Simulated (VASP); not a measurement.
# MgO (Fm-3m) in VASP: a series of runs

Aim: see how the results for MgO move with the level of theory and the settings. Levels: PBE, r2SCAN. Tasks: single point.

Everything below comes from runs of VASP 6.6.1. Logs are shortened: lines on timing, memory, paths and dates and some standing lists are left out, and cuts for length are marked.

## Step 1: The cell of the first run

The structure is cubic, space group Fm-3m (No. 225). Conventional cell: a = 4.204 Å, b = 4.204 Å, c = 4.204 Å, α = 90.00°, β = 90.00°, γ = 90.00°. Within 2.8 Å of Mg (site symmetry m-3m) lie 6 O at 2.10 Å. O (site symmetry m-3m) has 6 Mg at 2.10 Å within 2.8 Å.

## Step 2: Single point, PBE

Contents of INCAR:

```
  PREC = Accurate
  ENCUT = 600
  EDIFF = 1E-6
  ISMEAR = 0
  SIGMA = 0.01
  LREAL = F
  LASPH = T
  NELM = 120
  ALGO = Normal
  ISIF = 2
  LWAVE = F
  LCHARG = T
  GGA = PE
  LELF = T
  LVHAR = T
  NBANDS = 11
  GGA_COMPAT = F
```

Contents of KPOINTS:

```
Automatic mesh
0
Gamma
  10 10 10
```

Contents of POSCAR:

```
MgO
1.0
    0.0000000000      2.1021680267      2.1021680267
    2.1021680267      0.0000000000      2.1021680267
    2.1021680267      2.1021680267      0.0000000000
Mg O
1 1
Direct
    0.0000000000      0.0000000000      0.0000000000
    0.5000000000      0.5000000000      0.5000000000
```

Potentials or basis: VASP PAW PBE potentials, release 64 (Mg, O).

Command:

```console
> cat potpaw_PBE.64/Mg/POTCAR potpaw_PBE.64/O/POTCAR > POTCAR
> mpirun -np 1 vasp_std > vasp.out
```

OUTCAR:

```text
PREC = Accurate
   ENCUT = 600
   EDIFF = 1E-6
   ISMEAR = 0
   LREAL = F
   LASPH = T
   NELM = 120
   ISIF = 2
   GGA = PE

 ion  position               nearest neighbor table
   1  0.000  0.000  0.000-   2 2.10   2 2.10   2 2.10   2 2.10   2 2.10   2 2.10
   2  0.500  0.500  0.500-   1 2.10   1 2.10   1 2.10   1 2.10   1 2.10   1 2.10

  LATTYP: Found a face centered cubic cell.
 ALAT       =     4.2043360534

  Lattice vectors:

 A1 = (   0.0000000000,   2.1021680267,   2.1021680267)
 A2 = (   2.1021680267,   0.0000000000,   2.1021680267)
 A3 = (   2.1021680267,   2.1021680267,   0.0000000000)

Analysis of symmetry for initial positions (statically):
=====================================================================
 Subroutine PRICEL returns:
 Original cell was already a primitive cell.

 Routine SETGRP: Setting up the symmetry group for a
 face centered cubic supercell.

 Subroutine GETGRP returns: Found 48 space group operations
 (whereof 48 operations were pure point group operations)
 out of a pool of 48 trial point group operations.

The static configuration has the point symmetry O_h .

Analysis of symmetry for dynamics (positions and initial velocities):
=====================================================================
 Subroutine PRICEL returns:
 Original cell was already a primitive cell.

 Routine SETGRP: Setting up the symmetry group for a
 face centered cubic supercell.

 Subroutine GETGRP returns: Found 48 space group operations
 (whereof 48 operations were pure point group operations)
 out of a pool of 48 trial point group operations.

The dynamic configuration has the point symmetry O_h .

 Subroutine INISYM returns: Found 48 space group operations
 (whereof 48 operations are pure point group operations),
 and found     1 'primitive' translations

----------------------------------------------------------------------------------------

                                     Primitive cell

  volume of cell :      18.5794

  direct lattice vectors                    reciprocal lattice vectors
     0.000000000  2.102168027  2.102168027    -0.237849684  0.237849684  0.237849684
     2.102168027  0.000000000  2.102168027     0.237849684 -0.237849684  0.237849684
     2.102168027  2.102168027  0.000000000     0.237849684  0.237849684 -0.237849684

  length of vectors
     2.972914534  2.972914534  2.972914534     0.411967737  0.411967737  0.411967737

[... 87 lines left out ...]
   ISYM   =      2    0-nonsym 1-usesym 2-fastsym
   POTIM  = 0.5000    time-step for ionic-motion
   TEBEG  =    0.0;   TEEND  =   0.0 temperature during run
   PSTRESS=    0.0 pullay stress
   NELECT =       8.0000    total number of electrons
   NUPDOWN=      -1.0000    fix difference up-down
   EMIN   =  10.00;   EMAX   =-10.00  energy-range for DOS
   EFERMI =   0.00;   METHOD = LEGACY
   ISMEAR =     0;   SIGMA  =   0.01  broadening in eV -4-tet -1-fermi 0-gaus
   EFERMI_NEDOS =   21; number of points for ismear=-14 and -15
   IALGO  =     38    algorithm
   IMIX   =      4    mixing-type and parameters
     AMIX     =   0.40;   BMIX     =  1.00
     AMIX_MAG =   1.60;   BMIX_MAG =  1.00
  volume/ion in A,a.u.               =       9.29        62.69
  Fermi-wavevector in a.u.,A,eV,Ry     =   1.236215  2.336108 20.792804  1.528228
  Thomas-Fermi vector in A             =   2.370833
   LORBIT       =      0    0 simple, 1 ext, 2 COOP (PROOUT), +10 PAW based schemes
   GGA     = PE    functional components
   LHFCALC =     F    Hartree Fock is set to
   AEXX    =    0.0000 exact exchange contribution
   IVDW    =     0    specifies the selected vdW correction
   LEPSILON=     F    determine dielectric tensor
   LRPA    =     F    only Hartree local field effects (RPA)
 non-spin polarized calculation
 Gauss-broadening in eV      SIGMA  =   0.01
  energy-cutoff  :      600.00
  volume of cell :       18.58
 maximum number of plane-waves:       636
   NGX = 11   NGY = 11   NGZ = 11

 number of electron       8.0000004 magnetization

 Free energy of the ion-electron system (eV)
  ---------------------------------------------------
  ext. energy  EPLUGINS =         0.00000000
  ---------------------------------------------------
  free energy    TOTEN  =       -11.90598869 eV

  energy without entropy =      -11.90598869  energy(sigma->0) =      -11.90598869

 E-fermi :   3.3593     XC(G=0): -11.1044

 val. band max:        3.2264300382   @ k =   0.0000   0.0000   0.0000
 cond. band min:       8.0079896410   @ k =   0.0000   0.0000   0.0000
 fundamental gap:      4.7815596028
 Fermi energy:         3.3593255919

 k-point     1 :       0.0000    0.0000    0.0000
  band No.  band energies     occupation
      1     -14.0644      2.00000
      2       3.2264      2.00000
      3       3.2264      2.00000
      4       3.2264      2.00000
      5       8.0080      0.00000
      6      19.0600      0.00000
      7      19.0600      0.00000
      8      19.0600      0.00000
      9      22.9900      0.00000
     10      24.7719      0.00000
     11      24.7719      0.00000
[... 309 lines left out ...]
 k-point    24 :       0.4000    0.3000    0.0000
  band No.  band energies     occupation
      1     -12.8145      2.00000
      2      -0.3663      2.00000
      3       1.9158      2.00000
      4       2.1359      2.00000
      5      12.8526      0.00000
      6      13.4281      0.00000
      7      16.8889      0.00000
      8      21.4786      0.00000
      9      21.6858      0.00000
     10      28.1835      0.00000
     11      30.3156      0.00000

 [... further k-points ...]

------------------------ aborting loop because EDIFF is reached ----------------------------------------

  FORCE on cell =-STRESS in cart. coord.  units (eV):
  Direction    XX          YY          ZZ          XY          YZ          ZX
  --------------------------------------------------------------------------------------
  -------------------------------------------------------------------------------------
  Total        0.5370561      0.5370561      0.5370561      0.0000000     -0.0000000      0.0000000
  in kB       46.3124712     46.3124712     46.3124712      0.0000000     -0.0000000      0.0000000
  external PRESSURE =      46.3124712 kB  Pullay stress =       0.0000000 kB

 VOLUME and BASIS-vectors are now :
 -----------------------------------------------------------------------------
  energy-cutoff  :      600.00
  volume of cell :       18.58
      direct lattice vectors                 reciprocal lattice vectors
     0.000000000  2.102168027  2.102168027    -0.237849684  0.237849684  0.237849684
     2.102168027  0.000000000  2.102168027     0.237849684 -0.237849684  0.237849684
     2.102168027  2.102168027  0.000000000     0.237849684  0.237849684 -0.237849684

 POSITION                                       TOTAL-FORCE (eV/Angst)
 -----------------------------------------------------------------------------------
      0.00000      0.00000      0.00000         0.000000      0.000000      0.000000
      2.10217      2.10217      2.10217        -0.000000     -0.000000     -0.000000
 -----------------------------------------------------------------------------------
    total drift:                               -0.000000     -0.000000      0.000000

  FREE ENERGIE OF THE ION-ELECTRON SYSTEM (eV)
  ---------------------------------------------------
  free  energy   TOTEN  =       -11.9059886922 eV

  energy  without entropy=      -11.9059886922  energy(sigma->0) =      -11.90598869
```

It took 6.4 s on 1 thread of Intel Xeon Platinum 8488C (Sapphire Rapids), shared host; peak memory 0.14 GiB.

Results:

* Free energy: -11.9060 eV
* Pressure: 4.6 GPa
* Band gap on the k mesh: 4.78 eV

Caveat: the cell stands under pressure.

## Step 3: Single point, r2SCAN (8.73 Å³/atom)

This run uses another cell than the first one, of 8.73 Å³/atom.

Contents of POSCAR:

```
MgO
1.0
    0.0000000000      2.0592545972      2.0592545972
    2.0592545972      0.0000000000      2.0592545972
    2.0592545972      2.0592545972      0.0000000000
Mg O
1 1
Direct
    0.0000000000      0.0000000000      0.0000000000
    0.5000000000      0.5000000000      0.5000000000
```

Contents of INCAR.step1:

```
SYSTEM = MgO
PREC = Accurate
ENCUT = 660
ISMEAR = 0
SIGMA = 0.01
LREAL = .False.
LASPH = .True.
NELM = 120
NBANDS = 11
GGA = PE
ALGO = Normal
EDIFF = 1E-5
LWAVE = .True.
LCHARG = .False.
GGA_COMPAT = .False.
```

Contents of INCAR.step2:

```
SYSTEM = MgO
PREC = Accurate
ENCUT = 660
EDIFF = 1E-6
ISMEAR = 0
SIGMA = 0.01
LREAL = .False.
LASPH = .True.
NELM = 120
ALGO = Normal
ISIF = 2
LWAVE = .False.
LCHARG = .False.
METAGGA = R2SCAN
LMIXTAU = .True.
NBANDS = 11
ISTART = 1
GGA_COMPAT = .False.
```

Contents of KPOINTS:

```
Automatic mesh
0
Gamma
  8 8 8
  0 0 0
```

Potentials or basis: VASP PAW PBE potentials, release 64 (Mg, O).

Command:

```console
> cat potpaw_PBE.64/Mg/POTCAR potpaw_PBE.64/O/POTCAR > POTCAR
> cp INCAR.step1 INCAR
> mpirun -np 1 vasp_std > vasp.out
> cp INCAR.step2 INCAR
> mpirun -np 1 vasp_std > vasp.out
```

Run time: 18 s. Hardware: 1 thread of Intel Xeon Platinum 8488C (Sapphire Rapids), shared host; peak memory 0.15 GiB.

It converged, with:

```yaml
Free_energy: -16.1357 eV
Pressure: 10.3 GPa
Band_gap_on_the_k_mesh: 6.32 eV
```

Levels at points of the mesh, in eV from the valence-band top:
| k point | band 1 | band 2 | band 3 | band 4 | band 5 | band 6 | band 7 | band 8 | band 9 |
| --- | --- | --- | --- | --- | --- | --- | --- | --- | --- |
| (0.00, 0.00, 0.00) | -18.56 | 0.00 | 0.00 | 0.00 | 6.32 | 17.24 | 17.24 | 17.24 | 21.58 |
| (0.50, 0.00, 0.00) | -17.13 | -4.92 | -0.75 | -0.75 | 9.26 | 14.63 | 18.15 | 18.15 | 23.47 |
| (0.50, 0.50, 0.00) | -16.86 | -4.39 | -1.47 | -1.47 | 10.12 | 11.84 | 15.07 | 21.47 | 21.47 |

Caveat: the cell stands under pressure; the PAW data sets were made with another functional, which shifts forces and pressure a little. r2SCAN opens gaps a little over a GGA but as a rule still falls short of measured ones.

(Continued in part 2 of 2.)
